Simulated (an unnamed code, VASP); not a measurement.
Two plane-wave programs on Mg

```
Mg
1.0
     1.86963   -3.98983    0.00000
     1.86963    3.98983    0.00000
     0.00000    0.00000    6.01001
Mg
2
Cartesian
  1.8696 -1.9949 2.1146
  1.8696 1.9949 3.8954
```

Alike in both runs: task relaxation of cell and atoms; functional PBE; k mesh 6 × 6 × 4; occupations gaussian, width 0.1 eV; no spin polarisation.

```csv
,VASP,unnamed code
version,VASP 6.6.1,unnamed code
potentials or method,"VASP PAW PBE potentials, release 64 (Mg), cutoff 600 eV","scalar-relativistic, plane waves, PAW"
valence electrons in the cell,4,20
```

The unnamed code gave:

- gap on the k mesh at the Fermi level, each at its own relaxed structure (eV): none
- relaxed volume (Å³/atom): 22.87
- relaxed cell length with the largest relative difference (Å): 5.187

Q: Estimate VASP's values.

A: gap on the k mesh at the Fermi level, each at its own relaxed structure (eV): none; relaxed volume (Å³/atom): 22.85; relaxed cell length with the largest relative difference (Å): 5.206.

A gap of «none» marks a metal or a gap that the smearing closes. VASP's potentials hold 4 valence electrons a cell and the unnamed code's 20, so a difference there can come from the potentials and not from the codes.

Noted on VASP's run: the volume moved by over 15 %.

Cost of the runs:

|  | VASP | unnamed code |
| --- | --- | --- |
| wall time | not given | 71 s |
| run on | 1 core | 1 thread |
| processor | AMD EPYC 7R43 (Zen 3) | Intel Xeon at 2.5 GHz (Skylake/Cascade Lake) |
| launch command | `mpirun -np 1 vasp_std > vasp.out` | `dft run input.yaml --threads 1 --pin off --max-ram 2560MiB --backend cpu --events-out ev --progress --plain --runs-dir out` |

Each run was timed once on a shared host, so it is rough. The unnamed code's time covers its whole relaxation, of 15 steps. The unnamed code was a development build.
